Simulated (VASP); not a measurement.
# Te (Fd-3m) in VASP: notebook, part 2 of 2

VASP 6.6.1.

### 3 Relaxation of cell and atoms, PBE

INCAR reads:

```
PREC = Accurate
ENCUT = 500
EDIFF = 1E-7
ISMEAR = -1
SIGMA = 0.02
LREAL = False
LASPH = True
NELM = 120
ALGO = Normal
ISIF = 3
LWAVE = False
LCHARG = False
GGA = PE
IBRION = 2
NSW = 50
EDIFFG = -0.02
GGA_COMPAT = False
NELMIN = 4
```

KPOINTS reads:

```
Automatic mesh
0
Gamma
  6 6 6
```

POSCAR reads:

```
Te
1.0
    0.0000000000      3.2350000000      3.2350000000
    3.2350000000      0.0000000000      3.2350000000
    3.2350000000      3.2350000000      0.0000000000
Te
2
Direct
    0.0000000000      0.0000000000      0.0000000000
    0.2500000000      0.2500000000      0.2500000000
```

Potentials or basis: VASP PAW PBE potentials, release 64 (Te).

Run with:

```
cat potpaw_PBE.64/Te/POTCAR > POTCAR
mpirun -np 1 vasp_std > vasp.out
```

OUTCAR:

```text
PREC = Accurate
   ENCUT = 500
   EDIFF = 1E-7
   ISMEAR = -1
   LREAL = False
   LASPH = True
   NELM = 120
   ISIF = 3
   GGA = PE
   IBRION = 2
   NSW = 50
   EDIFFG = -0.02
   NELMIN = 4

 ion  position               nearest neighbor table
   1  0.000  0.000  0.000-   2 2.80   2 2.80   2 2.80   2 2.80
   2  0.250  0.250  0.250-   1 2.80   1 2.80   1 2.80   1 2.80

  LATTYP: Found a face centered cubic cell.
 ALAT       =     6.4700000000

  Lattice vectors:

 A1 = (   0.0000000000,   3.2350000000,   3.2350000000)
 A2 = (   3.2350000000,   0.0000000000,   3.2350000000)
 A3 = (   3.2350000000,   3.2350000000,   0.0000000000)

Analysis of symmetry for initial positions (statically):
=====================================================================
[... 174 lines left out ...]

 k-point     1 :       0.0000    0.0000    0.0000
  band No.  band energies     occupation
      1      -8.4710      2.00000
      2      -1.0722      2.00000
      3       2.5960      2.00000
      4       2.5960      2.00000
      5       2.5960      2.00000
      6       5.4159      2.00000
      7       5.4159      2.00000
      8       5.4159      2.00000
      9       9.9314      0.00000
     10      12.2147      0.00000
[... 300 lines left out ...]
--------------------------------------- Ionic step        4  -------------------------------------------

 number of electron      12.0000002 magnetization

 Free energy of the ion-electron system (eV)
  ---------------------------------------------------
  ext. energy  EPLUGINS =         0.00000000
  ---------------------------------------------------
  free energy    TOTEN  =        -5.45109956 eV

  energy without entropy =       -5.44863300  energy(sigma->0) =       -5.44986628

 E-fermi :   3.2543     XC(G=0):  -7.5426

 val. band max:        3.1231550350   @ k =   0.5000   0.1667   0.0000
 cond. band min:       3.2616386466   @ k =   0.1667   0.1667   0.0000
 fundamental gap:      0.1384836115
 Fermi energy:         3.2542503964

 k-point     1 :       0.0000    0.0000    0.0000
  band No.  band energies     occupation
      1      -9.6588      2.00000
      2      -5.4645      2.00000
      3       0.2830      2.00000
      4       0.2830      2.00000
      5       0.2830      2.00000
      6       2.5766      2.00000
      7       2.5766      2.00000
      8       2.5766      2.00000
      9       6.9467      0.00000
     10       9.2054      0.00000
[... 222 lines left out ...]
  FREE ENERGIE OF THE ION-ELECTRON SYSTEM (eV)
  ---------------------------------------------------
  free  energy   TOTEN  =        -5.4510995626 eV

  energy  without entropy=       -5.4486329993  energy(sigma->0) =       -5.44986628

 reached required accuracy - stopping structural energy minimisation
```

CONTCAR:

```text
Te
   1.00000000000000
    -0.0000000000000000    3.5927167709836634    3.5927167709836638
     3.5927167709836634   -0.0000000000000000    3.5927167709836638
     3.5927167709836634    3.5927167709836634   -0.0000000000000000
  Te
     2
Direct
     0.0000000000000000    0.0000000000000000    1.0000000000000000
     0.2500000000000000    0.2500000000000000    0.2500000000000000

  0.00000000E+00  0.00000000E+00  0.00000000E+00
  0.00000000E+00  0.00000000E+00  0.00000000E+00
```

Run time: 40 s. Hardware: 1 thread of Intel Xeon 8481C, shared host; peak memory 0.21 GiB.

What came out:

```yaml
Free_energy: -5.4511 eV
Relaxed_volume: 46.37 Å³/atom
Relaxed_cell: a = 5.081 Å, b = 5.081 Å, c = 5.081 Å, α = 60.00°, β = 60.00°, γ = 60.00°
Space_group_after_relaxing_to_0.1_Å: Fd-3m (No. 227)
Energy_gained_by_relaxing: 473.1 meV/atom
Ionic_steps: 4
Pressure_after_relaxing: -0.1 GPa
Band_gap_on_the_k_mesh: zero (bands 6 and 7 overlap by 0.92 eV)
```

The path:
| step | energy change (eV) | largest force (eV/Å) | pressure (GPa) | volume (Å³) |
| --- | --- | --- | --- | --- |
| 1 | 0.0000 | 0.0000 | 16.16 | 67.71 |
| 2 | -0.7995 | 0.0000 | -2.84 | 107.00 |
| 3 | -0.9458 | 0.0000 | 0.21 | 91.87 |
| 4 | -0.9462 | 0.0000 | -0.05 | 92.75 |

Final structure:
```cif
data_structure
_symmetry_space_group_name_H-M 'P 1'
_symmetry_Int_Tables_number 1
_cell_length_a 5.0809
_cell_length_b 5.0809
_cell_length_c 5.0809
_cell_angle_alpha 60.000
_cell_angle_beta 60.000
_cell_angle_gamma 60.000
_cell_volume 92.75
loop_
_atom_site_label
_atom_site_type_symbol
_atom_site_fract_x
_atom_site_fract_y
_atom_site_fract_z
_atom_site_occupancy
Te1 Te 0.00000 0.00000 0.00000 1
Te2 Te 0.25000 0.25000 0.25000 1
```

Caveat: the volume moved by over 15 % at a fixed basis, so the end points are rough; spin-orbit coupling is left out, which moves the levels of the heavy elements.

### 4 Relaxation of cell and atoms, PBE, target pressure 10 GPa, at which the enthalpy is minimised

INCAR reads:

```
  PREC = Accurate
  ENCUT = 500
  EDIFF = 1E-7
  ISMEAR = -1
  SIGMA = 0.02
  LREAL = False
  LASPH = True
  NELM = 120
  ALGO = Normal
  ISIF = 3
  LWAVE = False
  LCHARG = False
  GGA = PE
  IBRION = 2
  NSW = 50
  EDIFFG = -0.02
  PSTRESS = 100.0
  GGA_COMPAT = False
  NELMIN = 4
```

KPOINTS reads:

```
regular mesh
0
Gamma
  6 6 6
```

POSCAR is that of step 3.

Potentials or basis: VASP PAW PBE potentials, release 64 (Te).

Run with:

```
cat potpaw_PBE.64/Te/POTCAR > POTCAR
mpirun -np 1 vasp_std > vasp.out
```

OUTCAR:

```text
PREC = Accurate
   ENCUT = 500
   EDIFF = 1E-7
   ISMEAR = -1
   LREAL = False
   LASPH = True
   NELM = 120
   ISIF = 3
   GGA = PE
   IBRION = 2
   NSW = 50
   EDIFFG = -0.02
   PSTRESS = 100.0
   NELMIN = 4

 ion  position               nearest neighbor table
   1  0.000  0.000  0.000-   2 2.80   2 2.80   2 2.80   2 2.80
   2  0.250  0.250  0.250-   1 2.80   1 2.80   1 2.80   1 2.80

  LATTYP: Found a face centered cubic cell.
 ALAT       =     6.4700000000

  Lattice vectors:

 A1 = (   0.0000000000,   3.2350000000,   3.2350000000)
 A2 = (   3.2350000000,   0.0000000000,   3.2350000000)
 A3 = (   3.2350000000,   3.2350000000,   0.0000000000)

Analysis of symmetry for initial positions (statically):
=====================================================================
 Subroutine PRICEL returns:
 Original cell was already a primitive cell.

 Routine SETGRP: Setting up the symmetry group for a
[... 172 lines left out ...]
  band No.  band energies     occupation
      1      -8.4710      2.00000
      2      -1.0722      2.00000
      3       2.5960      2.00000
      4       2.5960      2.00000
      5       2.5960      2.00000
      6       5.4159      2.00000
      7       5.4159      2.00000
      8       5.4159      2.00000
      9       9.9314      0.00000
     10      12.2147      0.00000
[... 268 lines left out ...]
--------------------------------------- Ionic step        3  -------------------------------------------

 number of electron      11.9999999 magnetization

 Free energy of the ion-electron system (eV)
  ---------------------------------------------------
  ext. energy  EPLUGINS =         0.00000000
  ---------------------------------------------------
  free energy    TOTEN  =        -4.96688376 eV

  energy without entropy =       -4.96342822  energy(sigma->0) =       -4.96515599

 E-fermi :   5.5805     XC(G=0):  -8.5262

 val. band max:        5.5705075871   @ k =   0.1667   0.1667   0.0000
 cond. band min:       5.7637133265   @ k =   0.5000   0.0000   0.0000
 fundamental gap:      0.1932057393
 Fermi energy:         5.5805245054

 k-point     1 :       0.0000    0.0000    0.0000
  band No.  band energies     occupation
      1      -8.7958      2.00000
      2      -2.3633      2.00000
      3       1.9170      2.00000
      4       1.9170      2.00000
      5       1.9170      2.00000
      6       4.6082      2.00000
      7       4.6082      2.00000
      8       4.6082      2.00000
      9       9.0805      0.00000
     10      11.3417      0.00000
[... 226 lines left out ...]
  energy  without entropy=       -4.9634282157  energy(sigma->0) =       -4.96515599

  enthalpy is  TOTEN    =        -0.3811574142 eV   P V=        4.5857263436

 reached required accuracy - stopping structural energy minimisation
```

CONTCAR:

```text
Te
   1.00000000000000
    -0.0000000000000000    3.3242696176634197    3.3242696176634197
     3.3242696176634197   -0.0000000000000000    3.3242696176634197
     3.3242696176634197    3.3242696176634197   -0.0000000000000000
  Te
     2
Direct
     0.0000000000000000    0.0000000000000000    0.0000000000000000
     0.2500000000000000    0.2500000000000000    0.2500000000000000

  0.00000000E+00  0.00000000E+00  0.00000000E+00
  0.00000000E+00  0.00000000E+00  0.00000000E+00
```

Wall time 45 s (1 thread of Intel Xeon (Emerald Rapids), shared host); peak memory 0.21 GiB.

Results:

```
Free energy                                                : -4.9669 eV
Relaxed volume                                             : 36.74 Å³/atom
Relaxed cell                                               : a = 4.701 Å, b = 4.701 Å, c = 4.701 Å, α = 60.00°, β = 60.00°, γ = 60.00°
Space group after relaxing (to 0.1 Å)                      : Fd-3m (No. 227)
Energy change on relaxing (the run minimises the enthalpy) : -231.0 meV/atom
Ionic steps                                                : 3
Pressure after relaxing                                    : 9.9 GPa
Band gap on the k mesh                                     : zero (bands 6 and 7 overlap by 1.20 eV)
```

The path:
| step | energy change (eV) | largest force (eV/Å) | pressure (GPa) | volume (Å³) |
| --- | --- | --- | --- | --- |
| 1 | 0.0000 | 0.0000 | 16.16 | 67.71 |
| 2 | -0.8000 | 0.0000 | 4.49 | 81.29 |
| 3 | -0.4620 | 0.0000 | 9.92 | 73.47 |

Final structure:
```
CELL_PARAMETERS angstrom
0.00000 3.32427 3.32427
3.32427 0.00000 3.32427
3.32427 3.32427 0.00000
ATOMIC_POSITIONS crystal
Te 0.00000 0.00000 0.00000
Te 0.25000 0.25000 0.25000
```

Caveat: the cell is relaxed towards a set pressure, so the run minimises the enthalpy, not the energy; spin-orbit coupling is left out, which moves the levels of the heavy elements.

### 5 The runs side by side

```tsv
cell	gap on the mesh (eV)	pressure (GPa)
relaxed to 5 GPa	none	5.0
relaxed	none	-0.1
relaxed to 10 GPa	none	9.9
```

Alike in all rows: task relaxation of cell and atoms; level PBE; potentials or basis VASP PAW PBE potentials, release 64 (Te); no spin polarisation; k mesh 6 × 6 × 6; cutoff (eV) 500; smearing fermi-dirac 0.02 eV.

Caveats: spin-orbit coupling is left out, which moves the levels of the heavy elements; the cell is relaxed towards a set pressure, so the run minimises the enthalpy, not the energy (at least some runs); the volume moved by over 15 % at a fixed basis, so the end points are rough (at least some runs).

Total energies depend on the potentials used, so only differences within one code and one set of settings carry meaning.

The gap in the log of VASP goes by the Fermi energy; the results here count the filled bands.